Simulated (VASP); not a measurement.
Input of a VASP 6.6.1 run:

Contents of POSCAR:

```
CoPdO2
1.0
    1.4361110000      2.5298360000     -0.0132690000
   -1.4577630000      2.5423370000     -0.0136620000
    0.0080400000     -1.7232970000      5.9714560000
Pd Co O
1 1 2
Direct
    0.9161630000      0.0545730000      0.9546330000
    0.4940640000      0.5766840000      0.4864470000
    0.1415860000      0.1885830000      0.3285420000
    0.9939030000      0.8710630000      0.6319980000
```

Contents of INCAR.step1:

```
SYSTEM = CoPdO2
  ALGO = Normal
  EDIFF = 1E-5
  ENCUT = 660
  GGA = PE
  GGA_COMPAT = .FALSE.
  ISMEAR = -1
  ISPIN = 2
  LASPH = .TRUE.
  LCHARG = .FALSE.
  LDAU = .TRUE.
  LDAUJ = 0 0 0
  LDAUL = 2 2 -1
  LDAUTYPE = 2
  LDAUU = 0.74 5.21 0
  LMAXMIX = 4
  LREAL = .FALSE.
  LWAVE = .TRUE.
  MAGMOM = -0.01 -0.02 0.02 -0.01
  NBANDS = 36
  NELM = 200
  PREC = Accurate
  SIGMA = 0.0816
```

Contents of INCAR.step2:

```
SYSTEM = CoPdO2
  ALGO = Normal
  EDIFF = 1E-6
  ENCUT = 660
  GGA_COMPAT = .FALSE.
  ISIF = 2
  ISMEAR = -1
  ISPIN = 2
  ISTART = 1
  LASPH = .TRUE.
  LCHARG = .TRUE.
  LDAU = .TRUE.
  LDAUJ = 0 0 0
  LDAUL = 2 2 -1
  LDAUPRINT = 1
  LDAUTYPE = 2
  LDAUU = 0.74 5.21 0
  LELF = .TRUE.
  LMAXMIX = 4
  LMIXTAU = .TRUE.
  LORBIT = 11
  LREAL = .FALSE.
  LVHAR = .TRUE.
  LWAVE = .FALSE.
  MAGMOM = -0.01 -0.02 0.02 -0.01
  METAGGA = R2SCAN
  NBANDS = 36
  NELM = 200
  PREC = Accurate
  SIGMA = 0.0816
```

KPOINTS

```
Automatic mesh
0
Gamma
  7 7 3
  0 0.5 0
```

Potentials or basis: VASP PAW PBE potentials, release 64 (Pd_sv_GW, Co_sv, O).

Launch:

```sh
$ cat potpaw_PBE.64/Pd_sv_GW/POTCAR potpaw_PBE.64/Co_sv/POTCAR potpaw_PBE.64/O/POTCAR > POTCAR
$ cp INCAR.step1 INCAR
$ mpirun -np 1 vasp_std > vasp.out
$ cp INCAR.step2 INCAR
$ mpirun -np 1 vasp_std > vasp.out
```

Estimate the pressure.

2.9 GPa.

Predict the net moment.

0.00 μB per cell.

Estimate the largest force.

8.836 eV/Å.

Forces in eV/Å, atoms in the order of the input:
```
Pd   1.152  1.248  1.943
Co   6.628  4.192 -4.009
O   -0.539 -1.724 -1.374
O   -7.241 -3.716  3.440
```

Caveat: the k points lie up to 0.36 Å⁻¹ apart; the PAW data sets were made with another functional, which shifts forces and pressure a little.

Time and hardware: the r2SCAN+U single point behind this (4 atoms in its input) needed 21 min of wall time on one MPI rank of Intel Xeon 6975P-C (Granite Rapids). The host was shared, so the time is rough.
